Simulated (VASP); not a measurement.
Set up this calculation in VASP 6.6.1, as the native input.

```
Task                   : single point
Functional             : PBEsol
Potentials or basis    : VASP PAW PBE potentials, release 64 (O, Mg, Zn)
Cutoff                 : 520 eV
k mesh                 : 6 × 6 × 1
Occupations            : fermi-dirac, width 0.05 eV
Spin                   : no spin polarisation
Dipole correction      : no
Further INCAR settings : ALGO = Normal; EDIFF = 1e-06; NBANDS = 106
```

The structure of MgZn2O3 (an interface model) lies in POSCAR:

```
MgZn2O3
1.0
    2.1325600000      2.1325600000      0.0000000000
   -2.1325600000      2.1325600000      0.0000000000
    0.0000000000      0.0000000000     25.4132140000
O Mg Zn
12 4 8
Direct
    0.5000000000      0.5000000000      0.0000000000
    0.5000000000      0.5000000000      0.1643380000
    0.5000000000      0.5000000000      0.3286770000
    0.5000000000      0.5000000000      0.4965080000
    0.5000000000      0.5000000000      0.6643380000
    0.5000000000      0.5000000000      0.8321690000
    0.0000000000      0.0000000000      0.0821690000
    0.0000000000      0.0000000000      0.2465080000
    0.0000000000      0.0000000000      0.4125920000
    0.0000000000      0.0000000000      0.5804230000
    0.0000000000      0.0000000000      0.7482540000
    0.0000000000      0.0000000000      0.9160850000
    0.0000000000      0.0000000000      0.0000000000
    0.0000000000      0.0000000000      0.1643380000
    0.5000000000      0.5000000000      0.0821690000
    0.5000000000      0.5000000000      0.2465080000
    0.0000000000      0.0000000000      0.3286770000
    0.0000000000      0.0000000000      0.4965080000
    0.0000000000      0.0000000000      0.6643380000
    0.0000000000      0.0000000000      0.8321690000
    0.5000000000      0.5000000000      0.4125920000
    0.5000000000      0.5000000000      0.5804230000
    0.5000000000      0.5000000000      0.7482540000
    0.5000000000      0.5000000000      0.9160850000
```

The input as run:

INCAR

```
SYSTEM = MgZn2O3
PREC = Accurate ; ENCUT = 520
EDIFF = 1E-6 ; ISMEAR = -1
SIGMA = 0.05 ; LREAL = .FALSE.
LASPH = .TRUE. ; NELM = 120
ALGO = Normal ; ISIF = 2
LWAVE = .FALSE. ; LCHARG = .FALSE.
GGA = PS ; NBANDS = 106
GGA_COMPAT = .FALSE.
```

KPOINTS

```
Automatic mesh
0
G
  6 6 1
  0 0 0
```

Potentials or basis: VASP PAW PBE potentials, release 64 (O, Mg, Zn).

The run is started by

```sh
$ cat potpaw_PBE.64/O/POTCAR potpaw_PBE.64/Mg/POTCAR potpaw_PBE.64/Zn/POTCAR > POTCAR
$ mpirun -np 1 vasp_std > vasp.out
```

It gave:

```
Pressure               : 0.0 GPa
Largest force          : 0.428 eV/Å
Band gap on the k mesh : 1.18 eV (least direct gap 2.46 eV)
```

Caveat: the PAW data sets were made with another functional, which shifts forces and pressure a little.

It took 11 min on 1 thread of Oxide Virtual Turin-like Processor, with other jobs on the host, peak memory 0.39 GiB.
